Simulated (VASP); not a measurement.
# Nb2Sb3F (P6/mmm) in VASP: a series of runs

Runs on Nb2Sb3F. Level: PBE. Tasks: single point, relaxation of cell and atoms.

All numbers are computed with VASP 6.6.1; they aren't measurements. Logs are shortened: lines on timing, memory, paths and dates and some standing lists are left out, and cuts for length are marked.

### 1 The cell of the first run

The structure is hexagonal, space group P6/mmm (No. 191). Conventional cell: a = 6.166 Å, b = 6.166 Å, c = 4.378 Å, α = 90.00°, β = 90.00°, γ = 120.00°. Nb (site symmetry -6m2) has 6 Sb at 2.82 Å and 3 Nb at 3.56 Å and 3 F at 3.56 Å within 3.7 Å. Sb (site symmetry mmm) has 4 Nb at 2.82 Å and 4 Sb at 3.08 Å and 4 F at 3.78 Å within 3.8 Å. F (site symmetry 6/mmm) has 6 Nb at 3.56 Å and 12 Sb at 3.78 Å and 2 F at 4.38 Å within 4.7 Å.

The cell was generated, and may not be a known phase.

### 2 Single point, PBE

File INCAR:

```
PREC = Accurate
ENCUT = 600
EDIFF = 1E-6
ISMEAR = 0
SIGMA = 0.15
LREAL = F
LASPH = T
NELM = 120
ALGO = Normal
ISIF = 2
LWAVE = F
LCHARG = F
GGA = PE
NBANDS = 33
GGA_COMPAT = F
```

File KPOINTS:

```
regular mesh
0
Gamma
  2 2 3
```

File POSCAR:

```
Nb2Sb3F
1.0
    6.1664889953      0.0000000029      0.0000000000
   -3.0832445002      5.3403361207      0.0000000000
    0.0000000000      0.0000000000      4.3784436745
Nb Sb F
2 3 1
Direct
    0.6666666667      0.3333333333      0.0000000000
    0.3333333333      0.6666666667      0.0000000000
    0.5000000000      0.5000000000      0.5000000000
    0.5000000000      0.0000000000      0.5000000000
    0.0000000000      0.5000000000      0.5000000000
    0.0000000000      0.0000000000      0.0000000000
```

Potentials or basis: VASP PAW PBE potentials, release 64 (Nb_sv, Sb, F).

Started as:

```console
$ cat potpaw_PBE.64/Nb_sv/POTCAR potpaw_PBE.64/Sb/POTCAR potpaw_PBE.64/F/POTCAR > POTCAR
$ mpirun -np 1 vasp_std > vasp.out
```

OUTCAR:

```text
PREC = Accurate
   ENCUT = 600
   EDIFF = 1E-6
   ISMEAR = 0
   LREAL = F
   LASPH = T
   NELM = 120
   ISIF = 2
   GGA = PE

 ion  position               nearest neighbor table
   1  0.667  0.333  0.000-   5 2.82   5 2.82   4 2.82   4 2.82   3 2.82   3 2.82
   2  0.333  0.667  0.000-   5 2.82   5 2.82   4 2.82   4 2.82   3 2.82   3 2.82
   3  0.500  0.500  0.500-   1 2.82   2 2.82   1 2.82   2 2.82   5 3.08   5 3.08   4 3.08   4 3.08

   4  0.500  0.000  0.500-   1 2.82   2 2.82   1 2.82   2 2.82   5 3.08   5 3.08   3 3.08   3 3.08

   5  0.000  0.500  0.500-   1 2.82   2 2.82   1 2.82   2 2.82   3 3.08   3 3.08   4 3.08   4 3.08

   6  0.000  0.000  0.000-

  LATTYP: Found a hexagonal cell.
 ALAT       =     6.1664889953
 C/A-ratio  =     0.7100383505

  Lattice vectors:

 A1 = (   6.1664889953,   0.0000000029,   0.0000000000)
 A2 = (  -3.0832445002,   5.3403361207,   0.0000000000)
 A3 = (   0.0000000000,   0.0000000000,   4.3784436745)

Analysis of symmetry for initial positions (statically):
=====================================================================
 Subroutine PRICEL returns:
 Original cell was already a primitive cell.

 Routine SETGRP: Setting up the symmetry group for a
 hexagonal supercell.

 Subroutine GETGRP returns: Found 24 space group operations
 (whereof 24 operations were pure point group operations)
 out of a pool of 24 trial point group operations.

The static configuration has the point symmetry D_6h.

Analysis of symmetry for dynamics (positions and initial velocities):
=====================================================================
 Subroutine PRICEL returns:
 Original cell was already a primitive cell.

 Routine SETGRP: Setting up the symmetry group for a
 hexagonal supercell.

 Subroutine GETGRP returns: Found 24 space group operations
 (whereof 24 operations were pure point group operations)
 out of a pool of 24 trial point group operations.

The dynamic configuration has the point symmetry D_6h.

 Subroutine INISYM returns: Found 24 space group operations
 (whereof 24 operations are pure point group operations),
 and found     1 'primitive' translations

----------------------------------------------------------------------------------------

                                     Primitive cell

  volume of cell :     144.1871

  direct lattice vectors                    reciprocal lattice vectors
     6.166488995  0.000000003  0.000000000     0.162166834  0.093627066  0.000000000
    -3.083244500  5.340336121  0.000000000    -0.000000000  0.187254131  0.000000000
     0.000000000  0.000000000  4.378443674     0.000000000  0.000000000  0.228391656

  length of vectors
     6.166488995  6.166488995  4.378443674     0.187254131  0.187254131  0.228391656

  position of ions in fractional coordinates (direct lattice)
     0.666666667  0.333333333  0.000000000
     0.333333333  0.666666667  0.000000000
     0.500000000  0.500000000  0.500000000
     0.500000000  0.000000000  0.500000000
     1.000000000  0.500000000  0.500000000
     0.000000000  0.000000000  0.000000000

  ion indices of the primitive-cell ions
   primitive index   ion index
                 1           1
                 2           2
                 3           3
                 4           4
                 5           5
                 6           6

----------------------------------------------------------------------------------------

 KPOINTS: regular mesh

Automatic generation of k-mesh.
 Grid dimensions read from file:
 generate k-points for:    2    2    3

 Generating k-lattice:

  Cartesian coordinates                     Fractional coordinates (reciprocal lattice)
     0.081083417  0.046813533  0.000000000     0.500000000 -0.000000000  0.000000000
    -0.000000000  0.093627066  0.000000000     0.000000000  0.500000000  0.000000000
     0.000000000  0.000000000  0.076130552     0.000000000  0.000000000  0.333333333

  Length of vectors
     0.093627066  0.093627066  0.076130552

  Shift w.r.t. Gamma in fractional coordinates (k-lattice)
     0.000000000  0.000000000  0.000000000

 Subroutine IBZKPT returns following result:
 ===========================================

 Found      4 irreducible k-points:

 Following reciprocal coordinates:
            Coordinates               Weight
  0.000000  0.000000  0.000000      1.000000
  0.500000  0.000000  0.000000      3.000000
  0.000000  0.000000  0.333333      2.000000
  0.500000  0.000000  0.333333      6.000000
   k-points           NKPTS =      4   k-points in BZ     NKDIM =      4   number of bands    NBANDS=     33
   number of dos      NEDOS =    301   number of ions     NIONS =      6
   total plane-waves  NPLWV =  90000
   dimension x,y,z NGX =    50 NGY =   50 NGZ =   36
   dimension x,y,z NGXF=   100 NGYF=  100 NGZF=   72
   ions per type =               2   3   1
   NGX,Y,Z   is equivalent  to a cutoff of  13.48, 13.48, 13.67 a.u.
   NGXF,Y,Z  is equivalent  to a cutoff of  26.96, 26.96, 27.34 a.u.
 SYSTEM =  unknown system
   PREC   = accura    normal or accurate (medium, high low for compatibility)
   ISTART =      0    job   : 0-new  1-cont  2-samecut
   ICHARG =      2    charge: 1-file 2-atom 10-const
   ISPIN  =      1    spin polarized calculation?
   LNONCOLLINEAR =      F non collinear calculations
   LSORBIT =      F    spin-orbit coupling
   LASPH  =      T    aspherical Exc in radial PAW
   ENCUT  =  600.0 eV  44.10 Ry    6.64 a.u.  12.32 12.32  8.74*2*pi/ulx,y,z
   NELM   =    120;   NELMIN=  2; NELMDL= -5     # of ELM steps
   EDIFF  = 0.1E-05   stopping-criterion for ELM
   LREAL  =      F    real-space projection
   EDIFFG = 0.1E-04   stopping-criterion for IOM
   NSW    =      0    number of steps for IOM
   IBRION =     -1    ionic relax: 0-MD 1-quasi-New 2-CG
   NFREE  =      0    steps in history (QN), initial steepest desc. (CG)
   ISIF   =      2    stress and relaxation
   ISYM   =      2    0-nonsym 1-usesym 2-fastsym
   POTIM  = 0.5000    time-step for ionic-motion
   TEBEG  =    0.0;   TEEND  =   0.0 temperature during run
   PSTRESS=    0.0 pullay stress
   NELECT =      48.0000    total number of electrons
   NUPDOWN=      -1.0000    fix difference up-down
   EMIN   =  10.00;   EMAX   =-10.00  energy-range for DOS
   EFERMI =   0.00;   METHOD = LEGACY
   ISMEAR =     0;   SIGMA  =   0.15  broadening in eV -4-tet -1-fermi 0-gaus
   EFERMI_NEDOS =   21; number of points for ismear=-14 and -15
   IALGO  =     38    algorithm
   IMIX   =      4    mixing-type and parameters
     AMIX     =   0.40;   BMIX     =  1.00
     AMIX_MAG =   1.60;   BMIX_MAG =  1.00
  volume/ion in A,a.u.               =      24.03       162.17
  Fermi-wavevector in a.u.,A,eV,Ry     =   1.134610  2.144101 17.515311  1.287339
  Thomas-Fermi vector in A             =   2.271314
   LORBIT       =      0    0 simple, 1 ext, 2 COOP (PROOUT), +10 PAW based schemes
   GGA     = PE    functional components
   LHFCALC =     F    Hartree Fock is set to
   AEXX    =    0.0000 exact exchange contribution
   IVDW    =     0    specifies the selected vdW correction
   LEPSILON=     F    determine dielectric tensor
   LRPA    =     F    only Hartree local field effects (RPA)
 non-spin polarized calculation
 Gauss-broadening in eV      SIGMA  =   0.15
  energy-cutoff  :      600.00
  volume of cell :      144.19
 maximum number of plane-waves:      4842
 NGX is ok and might be reduce to    50
   NGX = 25   NGY = 25   NGZ = 17

 number of electron      47.9999996 magnetization

 Free energy of the ion-electron system (eV)
  ---------------------------------------------------
  ext. energy  EPLUGINS =         0.00000000
  ---------------------------------------------------
  free energy    TOTEN  =       -34.07171793 eV

  energy without entropy =      -33.99964748  energy(sigma->0) =      -34.03568271

 E-fermi :   6.9270     XC(G=0):  -9.9216

 val. band max:        6.8788307305   @ k =   0.0000   0.0000   0.3333
 cond. band min:       7.0909601342   @ k =   0.5000   0.0000   0.3333
 fundamental gap:      0.2121294037
 Fermi energy:         6.9269946913

 k-point     1 :       0.0000    0.0000    0.0000
  band No.  band energies     occupation
      1     -48.5715      2.00000
      2     -48.5613      2.00000
      3     -24.7569      2.00000
      4     -24.7569      2.00000
      5     -24.6764      2.00000
      6     -24.6764      2.00000
[... 25 lines left out ...]
     32      11.9597      0.00000
     33      11.9627      0.00000

 k-point     2 :       0.5000    0.0000    0.0000
  band No.  band energies     occupation
      1     -48.5681      2.00000
      2     -48.5647      2.00000
      3     -24.7621      2.00000
      4     -24.7354      2.00000
      5     -24.6983      2.00000
      6     -24.6712      2.00000
[... 25 lines left out ...]
     32       9.3993      0.00000
     33      11.7982      0.00000

 k-point     3 :       0.0000    0.0000    0.3333
  band No.  band energies     occupation
      1     -48.5713      2.00000
      2     -48.5603      2.00000
      3     -24.7560      2.00000
      4     -24.7560      2.00000
      5     -24.6719      2.00000
      6     -24.6719      2.00000
[... 25 lines left out ...]
     32      10.5379      0.00000
     33      10.9095      0.00000

 k-point     4 :       0.5000    0.0000    0.3333
  band No.  band energies     occupation
      1     -48.5676      2.00000
      2     -48.5640      2.00000
      3     -24.7607      2.00000
      4     -24.7329      2.00000
      5     -24.6953      2.00000
      6     -24.6671      2.00000
[... 25 lines left out ...]
     32       9.6904      0.00000
     33       9.8714      0.00000

------------------------ aborting loop because EDIFF is reached ----------------------------------------

  FORCE on cell =-STRESS in cart. coord.  units (eV):
  Direction    XX          YY          ZZ          XY          YZ          ZX
  --------------------------------------------------------------------------------------
  -------------------------------------------------------------------------------------
  Total        0.0583757      0.0583757      0.1940429     -0.0000000     -0.0000000     -0.0000000
  in kB        0.6486584      0.6486584      2.1561654     -0.0000000     -0.0000000     -0.0000000
  external PRESSURE =       1.1511608 kB  Pullay stress =       0.0000000 kB

 VOLUME and BASIS-vectors are now :
 -----------------------------------------------------------------------------
  energy-cutoff  :      600.00
  volume of cell :      144.19
      direct lattice vectors                 reciprocal lattice vectors
     6.166488995  0.000000003  0.000000000     0.162166834  0.093627066  0.000000000
    -3.083244500  5.340336121  0.000000000    -0.000000000  0.187254131  0.000000000
     0.000000000  0.000000000  4.378443674     0.000000000  0.000000000  0.228391656

 POSITION                                       TOTAL-FORCE (eV/Angst)
 -----------------------------------------------------------------------------------
      3.08324      1.78011      0.00000         0.000000      0.000000     -0.000000
     -0.00000      3.56022      0.00000        -0.000000     -0.000000      0.000000
      1.54162      2.67017      2.18922         0.000000      0.000000     -0.000000
      3.08324      0.00000      2.18922         0.000000      0.000000     -0.000000
     -1.54162      2.67017      2.18922         0.000000      0.000000     -0.000000
      0.00000      0.00000      0.00000         0.000000      0.000000     -0.000000
 -----------------------------------------------------------------------------------
    total drift:                               -0.000000     -0.000000     -0.000000

  FREE ENERGIE OF THE ION-ELECTRON SYSTEM (eV)
  ---------------------------------------------------
  free  energy   TOTEN  =       -34.0717179277 eV

  energy  without entropy=      -33.9996474837  energy(sigma->0) =      -34.03568271
```

Wall time 43 s (1 thread of Intel Xeon 8481C, shared host); peak memory 0.28 GiB.

Results:

| Item | Value |
| --- | --- |
| Free energy | -34.0717 eV |
| Pressure | 0.1 GPa |
| Band gap on the k mesh | zero (bands 24 and 25 overlap by 0.04 eV) |

Stress tensor (GPa, compression positive):
```
0.06 0.00 0.00
0.00 0.06 0.00
0.00 0.00 0.22
```

Caveat: the k points lie up to 0.59 Å⁻¹ apart; spin-orbit coupling is left out, which moves the levels of the heavy elements.

### 3 Relaxation of cell and atoms, PBE

This run uses another cell than the first one, of 21.95 Å³/atom.

File INCAR:

```
  ALGO = Normal
  EDIFF = 1E-7
  EDIFFG = -0.08
  ENCUT = 600
  GGA = PE
  GGA_COMPAT = F
  IBRION = 2
  ISIF = 3
  ISMEAR = 0
  LASPH = T
  LCHARG = F
  LREAL = F
  LWAVE = F
  NELM = 120
  NELMIN = 4
  NSW = 36
  PREC = Accurate
  SIGMA = 0.15
```

File KPOINTS:

```
k-points
0
Gamma
  2 2 3
```

File POSCAR:

```
Nb2Sb3F
1.0
    6.1316471100      0.0000000000      0.0000000000
   -3.0658235600      5.3101621700      0.0000000000
    0.0000000000      0.0000000000      4.0440045200
Nb Sb F
2 3 1
Direct
    0.6666666700      0.3333333300      0.0000000000
    0.3333333300      0.6666666700      0.0000000000
    0.5000000000      0.5000000000      0.5000000000
    0.5000000000      0.0000000000      0.5000000000
    0.0000000000      0.5000000000      0.5000000000
    0.0000000000      0.0000000000      0.0000000000
```

Potentials or basis: VASP PAW PBE potentials, release 64 (Nb_sv, Sb, F).

Started as:

```console
$ cat potpaw_PBE.64/Nb_sv/POTCAR potpaw_PBE.64/Sb/POTCAR potpaw_PBE.64/F/POTCAR > POTCAR
$ mpirun -np 1 vasp_std > vasp.out
```

It took 5.5 min on 1 thread of Intel Xeon 8481C, shared host; peak memory 0.29 GiB.

Results (log left out):

```yaml
Free_energy: -34.0664 eV
Relaxed_volume: 24.06 Å³/atom
Relaxed_cell: a = 6.170 Å, b = 6.170 Å, c = 4.379 Å, α = 90.00°, β = 90.00°, γ = 120.00°
Space_group_after_relaxing_to_0.1_Å: P6/mmm (No. 191)
Energy_gained_by_relaxing: 132.8 meV/atom
Ionic_steps: 7
Pressure_after_relaxing: 0.0 GPa
Band_gap_on_the_k_mesh: zero (bands 24 and 25 overlap by 0.04 eV)
```

Stress tensor (GPa, compression positive):
```
-0.02  0.00  0.00
 0.00 -0.02  0.00
 0.00  0.00  0.13
```

Step by step:
```csv
step,energy change (eV),largest force (eV/Å),pressure (GPa),volume (Å³)
1,0.0000,0.0000,13.40,131.67
2,0.1438,0.0000,-9.75,169.33
3,-0.7635,0.0000,-1.07,147.93
4,-0.7645,0.0000,-0.74,147.42
5,-0.7645,0.0000,-0.54,147.10
6,-0.7904,0.0000,-0.23,145.50
7,-0.7967,0.0000,0.03,144.33
```

Final structure:
```
Nb Sb F
1.0
     6.16950    0.00000    0.00000
    -3.08475    5.34295    0.00000
     0.00000    0.00000    4.37862
Nb Sb F
2 3 1
Direct
  0.66667 0.33333 0.00000
  0.33333 0.66667 0.00000
  0.50000 0.50000 0.50000
  0.50000 0.00000 0.50000
  0.00000 0.50000 0.50000
  0.00000 0.00000 0.00000
```

Levels at points of the mesh, in eV from the Fermi level:
```
           k point  band 22  band 23  band 24  band 25  band 26  band 27
(0.00, 0.00, 0.00)    -1.32    -0.23    -0.23    -0.09    -0.09     0.62
(0.50, 0.00, 0.00)    -1.19    -1.12    -0.07     0.18     1.01     1.25
```

Caveat: the k points lie up to 0.59 Å⁻¹ apart in the final cell; spin-orbit coupling is left out, which moves the levels of the heavy elements.

The gap in the log of VASP goes by the Fermi energy; the results here count the filled bands.